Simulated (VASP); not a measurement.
# Ge in VASP: a series of runs, part 2 of 2

VASP 6.6.1. The steps go on from the part before.

### 4 Electric field gradients, PBE (z stretched by -1.5 % at fixed volume)

Input file INCAR:

```
PREC = Accurate
ENCUT = 520
EDIFF = 1E-8
ISMEAR = -1
SIGMA = 0.05
LREAL = False
LASPH = True
NELM = 80
ALGO = Normal
ISIF = 2
LWAVE = False
LCHARG = False
GGA = PE
LEFG = True
NBANDS = 13
```

Input file KPOINTS:

```
Automatic mesh
0
Gamma
  13 13 13
```

Input file POSCAR:

```
Ge
1.0
    2.7326463164      0.0000000000      0.0000000000
    0.0000000000      2.7326463164      0.0000000000
    0.0000000000      0.0000000000      2.6713929211
Ge
1
Direct
    0.0000000000      0.0000000000      0.0000000000
```

Potentials or basis: VASP PAW PBE potentials, release 64 (Ge_d).

Command:

```
$ cat potpaw_PBE.64/Ge_d/POTCAR > POTCAR
$ mpirun -np 1 vasp_std > vasp.out
```

OUTCAR:

```text
PREC = Accurate
   ENCUT = 520
   EDIFF = 1E-8
   ISMEAR = -1
   LREAL = False
   LASPH = True
   NELM = 80
   ISIF = 2
   GGA = PE

 ion  position               nearest neighbor table
   1  0.000  0.000  0.000-

  LATTYP: Found a simple tetragonal cell.
 ALAT       =     2.7326463164
 C/A-ratio  =     0.9775845872

  Lattice vectors:

 A1 = (   2.7326463164,   0.0000000000,   0.0000000000)
 A2 = (   0.0000000000,   2.7326463164,   0.0000000000)
 A3 = (   0.0000000000,   0.0000000000,   2.6713929211)

Analysis of symmetry for initial positions (statically):
=====================================================================
 Subroutine PRICEL returns:
 Original cell was already a primitive cell.

 Routine SETGRP: Setting up the symmetry group for a
 simple tetragonal supercell.

 Subroutine GETGRP returns: Found 16 space group operations
 (whereof 16 operations were pure point group operations)
 out of a pool of 16 trial point group operations.

The static configuration has the point symmetry D_4h.

Analysis of symmetry for dynamics (positions and initial velocities):
=====================================================================
 Subroutine PRICEL returns:
 Original cell was already a primitive cell.

 Routine SETGRP: Setting up the symmetry group for a
 simple tetragonal supercell.

 Subroutine GETGRP returns: Found 16 space group operations
 (whereof 16 operations were pure point group operations)
 out of a pool of 16 trial point group operations.

The dynamic configuration has the point symmetry D_4h.
[... 152 lines left out ...]
  band No.  band energies     occupation
      1     -18.7737      2.00000
      2     -18.7594      2.00000
      3     -18.5319      2.00000
      4     -18.5196      2.00000
      5     -18.5196      2.00000
      6      -6.8191      2.00000
      7      12.1938      0.00000
      8      12.1938      0.00000
      9      13.0572      0.00000
     10      15.6938      0.00000
     11      16.0576      0.00000
     12      18.4108      0.00000
     13      34.0365      0.00000
[... 354 lines left out ...]
  band No.  band energies     occupation
      1     -18.6994      2.00000
      2     -18.6394      2.00000
      3     -18.5655      2.00000
      4     -18.5532      2.00000
      5     -18.5318      2.00000
      6      -2.4010      2.00000
      7       3.4162      2.00000
      8       6.1500      0.04213
      9      12.9627      0.00000
     10      16.8347      0.00000
     11      21.6924      0.00000
     12      25.3777      0.00000
     13      25.8096      0.00000

 [... further k-points ...]
[... 5 lines left out ...]
  --------------------------------------------------------------------------------------
  -------------------------------------------------------------------------------------
  Total       -0.1143241     -0.1143241      0.2484733      0.0000000      0.0000000      0.0000000
  in kB       -9.1821375     -9.1821375     19.9565582      0.0000000      0.0000000      0.0000000
  external PRESSURE =       0.5307610 kB  Pullay stress =       0.0000000 kB

 VOLUME and BASIS-vectors are now :
 -----------------------------------------------------------------------------
  energy-cutoff  :      520.00
  volume of cell :       19.95
      direct lattice vectors                 reciprocal lattice vectors
     2.732646316  0.000000000  0.000000000     0.365945638  0.000000000  0.000000000
     0.000000000  2.732646316  0.000000000     0.000000000  0.365945638  0.000000000
     0.000000000  0.000000000  2.671392921     0.000000000  0.000000000  0.374336546

 POSITION                                       TOTAL-FORCE (eV/Angst)
 -----------------------------------------------------------------------------------
      0.00000      0.00000      0.00000         0.000000      0.000000      0.000000
 -----------------------------------------------------------------------------------
    total drift:                               -0.000000      0.000000      0.000000

  FREE ENERGIE OF THE ION-ELECTRON SYSTEM (eV)
  ---------------------------------------------------
  free  energy   TOTEN  =        -4.2776342095 eV

  energy  without entropy=       -4.2736820590  energy(sigma->0) =       -4.27565813

 Electric field gradients (V/A^2)
---------------------------------------------------------------------
 ion       V_xx      V_yy      V_zz      V_xy      V_xz      V_yz
---------------------------------------------------------------------
   1       7.196     7.196   -14.391    -0.000     0.000    -0.000
---------------------------------------------------------------------

 Electric field gradients after diagonalization (V/A^2)
 (convention: |V_zz| > |V_xx| > |V_yy|)
----------------------------------------------------------------------
 ion       V_xx      V_yy      V_zz     asymmetry (V_yy - V_xx)/ V_zz
----------------------------------------------------------------------
   1       7.196     7.196   -14.391       0.000
----------------------------------------------------------------------

           NMR quadrupolar parameters

 Cq : quadrupolar parameter    Cq=e*Q*V_zz/h
 eta: asymmetry parameters     (V_yy - V_xx)/ V_zz
 Q  : nuclear electric quadrupole moment in mb (millibarn)
----------------------------------------------------------------------
 ion       Cq(MHz)       eta       Q (mb)
----------------------------------------------------------------------
   1      -0.035       0.000       1.000
----------------------------------------------------------------------
```

Wall time 66 s (1 thread of Intel Xeon 8259CL, shared host); peak memory 0.16 GiB.

Results:

| Quantity | Value |
| --- | --- |
| Free energy | -4.2776 eV |
| Pressure | 0.1 GPa |
| Band gap on the k mesh | zero (band 7 reaches 12.19 eV, above the bottom of band 8 at 3.54 eV) |

Levels at points of the mesh, in eV from the Fermi level:
| k point | band 3 | band 4 | band 5 | band 6 | band 7 | band 8 | band 9 | band 10 | band 11 | band 12 |
| --- | --- | --- | --- | --- | --- | --- | --- | --- | --- | --- |
| (0.00, 0.00, 0.00) | -24.49 | -24.48 | -24.48 | -12.78 | 6.24 | 6.24 | 7.10 | 9.74 | 10.10 | 12.45 |

Electric field gradients, principal values (V/Å²):
| atom | least | middle | greatest (by size) |
| --- | --- | --- | --- |
| 1 Ge | 7.196 | 7.196 | -14.391 |

Caveat: without QUAD_EFG the Cq values of the log hold for a quadrupole moment of 1 mb, not for the nuclei.

### 5 Electric field gradients, PBE (z stretched by -1.5 % at fixed volume)

Input file INCAR:

```
SYSTEM = Ge
PREC = Accurate
ENCUT = 520
EDIFF = 1E-8
ISMEAR = -1
SIGMA = 0.05
LREAL = .False.
LASPH = .True.
NELM = 100
ALGO = Normal
ISIF = 2
LWAVE = .False.
LCHARG = .False.
GGA = PE
LEFG = .True.
NBANDS = 13
```

Input file KPOINTS:

```
Automatic mesh
0
Gamma
  13 13 13
  0 0 0
```

POSCAR is that of step 4.

Potentials or basis: VASP PAW PBE potentials, release 64 (Ge_d).

Command:

```
$ cat potpaw_PBE.64/Ge_d/POTCAR > POTCAR
$ mpirun -np 1 vasp_std > vasp.out
```

OUTCAR:

```text
SYSTEM = Ge
   PREC = Accurate
   ENCUT = 520
   EDIFF = 1E-8
   ISMEAR = -1
   LREAL = .False.
   LASPH = .True.
   NELM = 100
   ISIF = 2
   GGA = PE

 ion  position               nearest neighbor table
   1  0.000  0.000  0.000-

  LATTYP: Found a simple tetragonal cell.
 ALAT       =     2.7326463164
 C/A-ratio  =     0.9775845872

  Lattice vectors:

 A1 = (   2.7326463164,   0.0000000000,   0.0000000000)
 A2 = (   0.0000000000,   2.7326463164,   0.0000000000)
 A3 = (   0.0000000000,   0.0000000000,   2.6713929211)

Analysis of symmetry for initial positions (statically):
=====================================================================
 Subroutine PRICEL returns:
 Original cell was already a primitive cell.

 Routine SETGRP: Setting up the symmetry group for a
 simple tetragonal supercell.

 Subroutine GETGRP returns: Found 16 space group operations
 (whereof 16 operations were pure point group operations)
 out of a pool of 16 trial point group operations.
[... 564 lines left out ...]
 -----------------------------------------------------------------------------
  energy-cutoff  :      520.00
  volume of cell :       19.95
      direct lattice vectors                 reciprocal lattice vectors
     2.732646316  0.000000000  0.000000000     0.365945638  0.000000000  0.000000000
     0.000000000  2.732646316  0.000000000     0.000000000  0.365945638  0.000000000
     0.000000000  0.000000000  2.671392921     0.000000000  0.000000000  0.374336546

 POSITION                                       TOTAL-FORCE (eV/Angst)
 -----------------------------------------------------------------------------------
      0.00000      0.00000      0.00000         0.000000      0.000000      0.000000
 -----------------------------------------------------------------------------------
    total drift:                               -0.000000      0.000000      0.000000

  FREE ENERGIE OF THE ION-ELECTRON SYSTEM (eV)
  ---------------------------------------------------
  free  energy   TOTEN  =        -4.2776342095 eV

  energy  without entropy=       -4.2736820590  energy(sigma->0) =       -4.27565813

 Electric field gradients (V/A^2)
---------------------------------------------------------------------
 ion       V_xx      V_yy      V_zz      V_xy      V_xz      V_yz
---------------------------------------------------------------------
   1       7.196     7.196   -14.391    -0.000     0.000    -0.000
---------------------------------------------------------------------

 Electric field gradients after diagonalization (V/A^2)
 (convention: |V_zz| > |V_xx| > |V_yy|)
----------------------------------------------------------------------
 ion       V_xx      V_yy      V_zz     asymmetry (V_yy - V_xx)/ V_zz
----------------------------------------------------------------------
   1       7.196     7.196   -14.391       0.000
----------------------------------------------------------------------

           NMR quadrupolar parameters

 Cq : quadrupolar parameter    Cq=e*Q*V_zz/h
 eta: asymmetry parameters     (V_yy - V_xx)/ V_zz
 Q  : nuclear electric quadrupole moment in mb (millibarn)
----------------------------------------------------------------------
 ion       Cq(MHz)       eta       Q (mb)
----------------------------------------------------------------------
   1      -0.035       0.000       1.000
----------------------------------------------------------------------
```

Wall time 60 s (1 thread of Intel Xeon 8259CL, shared host); peak memory 0.16 GiB.

Results:

```
Free energy            : -4.2776 eV
Pressure               : 0.1 GPa
Band gap on the k mesh : zero (band 7 reaches 12.19 eV, above the bottom of band 8 at 3.54 eV)
```

Stress tensor (GPa, compression positive):
```
-0.92  0.00  0.00
 0.00 -0.92  0.00
 0.00  0.00  2.00
```

Electric field gradients, principal values (V/Å²):
```tsv
atom	least	middle	greatest (by size)
1 Ge	7.196	7.196	-14.391
```

Caveat: without QUAD_EFG the Cq values of the log hold for a quadrupole moment of 1 mb, not for the nuclei.

### 6 Electric field gradients, PBE (xy shear strain of -2 %)

Input file INCAR:

```
SYSTEM = Ge
PREC     = Accurate       ! precision mode
ENCUT    = 520            ! plane-wave cutoff, eV
EDIFF    = 1E-8           ! SCF threshold, eV
ISMEAR   = -1             ! smearing method
SIGMA    = 0.05           ! smearing width, eV
LREAL    = .FALSE.        ! projectors in reciprocal space
LASPH    = .TRUE.         ! aspherical terms in the spheres
NELM     = 100            ! most SCF steps
ALGO     = Normal         ! electronic algorithm
ISIF     = 2              ! what is computed and relaxed
LWAVE    = .FALSE.        ! write WAVECAR
LCHARG   = .FALSE.        ! write CHGCAR
GGA      = PE             ! functional
LEFG     = .TRUE.       
NBANDS   = 13             ! bands
```

Input file KPOINTS:

```
Automatic mesh
0
G
  13 13 13
  0 0 0
```

Input file POSCAR:

```
Ge
1.0
    2.7120740316     -0.0271207403      0.0000000000
   -0.0271207403      2.7120740316      0.0000000000
    0.0000000000      0.0000000000      2.7120740316
Ge
1
Direct
    0.0000000000      0.0000000000      0.0000000000
```

Potentials or basis: VASP PAW PBE potentials, release 64 (Ge_d).

Command:

```
$ cat potpaw_PBE.64/Ge_d/POTCAR > POTCAR
$ mpirun -np 1 vasp_std > vasp.out
```

OUTCAR:

```text
SYSTEM = Ge
   PREC = Accurate
   ENCUT = 520
   EDIFF = 1E-8
   ISMEAR = -1
   LREAL = .FALSE.
   LASPH = .TRUE.
   NELM = 100
   ISIF = 2
   GGA = PE

 ion  position               nearest neighbor table
   1  0.000  0.000  0.000-

  LATTYP: Found a base centered orthorhombic cell.
 ALAT       =     3.7970973589
 B/A-ratio  =     1.0202020202
 C/A-ratio  =     0.7142492739

  Lattice vectors:

 A1 = (   2.7120740316,  -0.0271207403,   0.0000000000)
 A2 = (  -0.0271207403,   2.7120740316,   0.0000000000)
 A3 = (   0.0000000000,   0.0000000000,   2.7120740316)

Analysis of symmetry for initial positions (statically):
=====================================================================
 Subroutine PRICEL returns:
 Original cell was already a primitive cell.

 Routine SETGRP: Setting up the symmetry group for a
 base centered orthorhombic supercell.

[... 564 lines left out ...]
  external PRESSURE =       0.3432941 kB  Pullay stress =       0.0000000 kB

 VOLUME and BASIS-vectors are now :
 -----------------------------------------------------------------------------
  energy-cutoff  :      520.00
  volume of cell :       19.95
      direct lattice vectors                 reciprocal lattice vectors
     2.712074032 -0.027120740  0.000000000     0.368758374  0.003687584  0.000000000
    -0.027120740  2.712074032  0.000000000     0.003687584  0.368758374  0.000000000
     0.000000000  0.000000000  2.712074032     0.000000000  0.000000000  0.368721498

 POSITION                                       TOTAL-FORCE (eV/Angst)
 -----------------------------------------------------------------------------------
      0.00000      0.00000      0.00000         0.000000      0.000000      0.000000
 -----------------------------------------------------------------------------------
    total drift:                                0.000000      0.000000      0.000000

  FREE ENERGIE OF THE ION-ELECTRON SYSTEM (eV)
  ---------------------------------------------------
  free  energy   TOTEN  =        -4.2800211297 eV

  energy  without entropy=       -4.2760123622  energy(sigma->0) =       -4.27801675

 Electric field gradients (V/A^2)
---------------------------------------------------------------------
 ion       V_xx      V_yy      V_zz      V_xy      V_xz      V_yz
---------------------------------------------------------------------
   1       0.408     0.408    -0.817     2.783     0.000    -0.000
---------------------------------------------------------------------

 Electric field gradients after diagonalization (V/A^2)
 (convention: |V_zz| > |V_xx| > |V_yy|)
----------------------------------------------------------------------
 ion       V_xx      V_yy      V_zz     asymmetry (V_yy - V_xx)/ V_zz
----------------------------------------------------------------------
   1      -2.375    -0.817     3.191       0.488
----------------------------------------------------------------------

           NMR quadrupolar parameters

 Cq : quadrupolar parameter    Cq=e*Q*V_zz/h
 eta: asymmetry parameters     (V_yy - V_xx)/ V_zz
 Q  : nuclear electric quadrupole moment in mb (millibarn)
----------------------------------------------------------------------
 ion       Cq(MHz)       eta       Q (mb)
----------------------------------------------------------------------
   1       0.008       0.488       1.000
----------------------------------------------------------------------
```

OSZICAR:

```text
N       E                     dE             d eps       ncg     rms          rms(c)
DAV:   1     0.639544076971E+02    0.63954E+02   -0.71281E+03  9830   0.294E+03
DAV:   2     0.163454064605E+01   -0.62320E+02   -0.59437E+02  9398   0.427E+02
DAV:   3    -0.419603630892E+01   -0.58306E+01   -0.58041E+01 10118   0.735E+01
DAV:   4    -0.428241219679E+01   -0.86376E-01   -0.86364E-01 10343   0.961E+00
DAV:   5    -0.428330537086E+01   -0.89317E-03   -0.89317E-03 10296   0.109E+00    0.137E+00
DAV:   6    -0.428029892395E+01    0.30064E-02   -0.58353E-03 11188   0.172E+00    0.790E-01
DAV:   7    -0.428001480661E+01    0.28412E-03   -0.44385E-03 10933   0.124E+00    0.771E-02
DAV:   8    -0.428002489355E+01   -0.10087E-04   -0.71202E-04 10718   0.610E-01    0.323E-02
DAV:   9    -0.428002142578E+01    0.34678E-05   -0.28429E-05 11223   0.111E-01    0.614E-03
DAV:  10    -0.428002135663E+01    0.69148E-07   -0.88354E-07  9668   0.102E-02    0.122E-03
DAV:  11    -0.428002113753E+01    0.21910E-06   -0.12737E-07 10493   0.397E-03    0.143E-04
DAV:  12    -0.428002112965E+01    0.78817E-08   -0.12733E-09  7244   0.601E-04
   1 F= -.42800211E+01 E0= -.42780167E+01  d E =-.400877E-02
```

stdout:

```text
POSCAR found type information on POSCAR Ge
 POSCAR found :  1 types and       1 ions
 scaLAPACK will be used
 LDA part: xc-table for (Slater+PW92), standard interpolation
 POSCAR, INCAR and KPOINTS ok, starting setup
 FFT: planning ... GRIDC
 FFT: planning ... GRID_SOFT
 FFT: planning ... GRID
 WAVECAR not read
 entering main loop
ion   1
```

It took 98 s on 1 thread of Intel Xeon 8259CL, shared host; peak memory 0.19 GiB.

Results:

```
Free energy            : -4.2800 eV
Pressure               : 0.0 GPa
Band gap on the k mesh : zero (band 7 reaches 12.43 eV, above the bottom of band 8 at 3.61 eV)
```

Levels at points of the mesh, in eV from the Fermi level:
```
           k point  band 3  band 4  band 5  band 6  band 7  band 8  band 9  band 10  band 11  band 12
(0.00, 0.00, 0.00)  -24.49  -24.49  -24.49  -12.79    6.46    6.51    6.57     9.95     9.95    12.35
```

Electric field gradients, principal values (V/Å²):
```tsv
atom	least	middle	greatest (by size)
1 Ge	-0.817	-2.375	3.191
```

Caveat: the cell differs from its parent crystal (xy shear strain of -2 %); without QUAD_EFG the Cq values of the log hold for a quadrupole moment of 1 mb, not for the nuclei.

### 7 Overview

```csv
cell,gap on the mesh (eV),pressure (GPa)
"a = 2.712 Å, 1 atom",none,0.0
"a = 2.733, b = 2.733, c = 2.671 Å, 1 atom",none,0.1
"a = 2.712 Å, angles 90.0, 90.0, 91.1°, 1 atom",none,0.0
```

Alike in all rows: task electric field gradients; level PBE; potentials or basis VASP PAW PBE potentials, release 64 (Ge_d); no spin polarisation; k mesh 13 × 13 × 13; cutoff (eV) 520; smearing fermi-dirac 0.05 eV.

Absolute energies hang on the potentials; compare differences alone.
